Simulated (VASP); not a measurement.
Set up this calculation in VASP 6.6.1, as the native input.

- Task: single point
- Functional: PBEsol
- Potentials or basis: VASP PAW PBE potentials, release 64 (Cr_pv)
- Cutoff: 520 eV
- k mesh: 20 × 20 × 20
- Occupations: gaussian, width 0.1 eV
- Spin: no spin polarisation
- Dipole correction: no
- Further INCAR settings: ALGO = Fast; EDIFF = 1e-06; NBANDS = 12

The structure of Cr lies in POSCAR:

```
Cr
1.0
   -1.4070850370      1.4070850370      1.4070850370
    1.4070850370     -1.4070850370      1.4070850370
    1.4070850370      1.4070850370     -1.4070850370
Cr
1
Direct
    0.0000000000      0.0000000000      0.0000000000
```

One way to write it, as run:

INCAR

```
SYSTEM = Cr
ALGO     = Fast           ! electronic algorithm
EDIFF    = 1E-6           ! SCF threshold, eV
ENCUT    = 520            ! plane-wave cutoff, eV
GGA      = PS             ! functional
ISIF     = 2              ! what is computed and relaxed
ISMEAR   = 0              ! smearing method
LASPH    = .True.         ! aspherical terms in the spheres
LCHARG   = .False.        ! write CHGCAR
LREAL    = .False.        ! projectors in reciprocal space
LWAVE    = .False.        ! write WAVECAR
NBANDS   = 12             ! bands
NELM     = 80             ! most SCF steps
PREC     = Accurate       ! precision mode
SIGMA    = 0.1            ! smearing width, eV
```

KPOINTS

```
k-points
0
Gamma
  20 20 20
  0 0 0
```

Potentials or basis: VASP PAW PBE potentials, release 64 (Cr_pv).

The run is started by

```console
$ cat potpaw_PBE.64/Cr_pv/POTCAR > POTCAR
$ mpirun -np 1 vasp_std > vasp.out
```

Results of the run:

```json
{
 "Pressure": "-0.5 GPa",
 "Band gap on the k mesh": "zero (band 6 reaches 13.94 eV, above the bottom of band 7 at 10.39 eV)"
}
```

Caveat: the PAW data sets were made with another functional, which shifts forces and pressure a little; the run has no spin polarisation.

Run time: 19 s on 1 thread of Intel Xeon 6975P-C (shared host), peak memory 0.14 GiB.
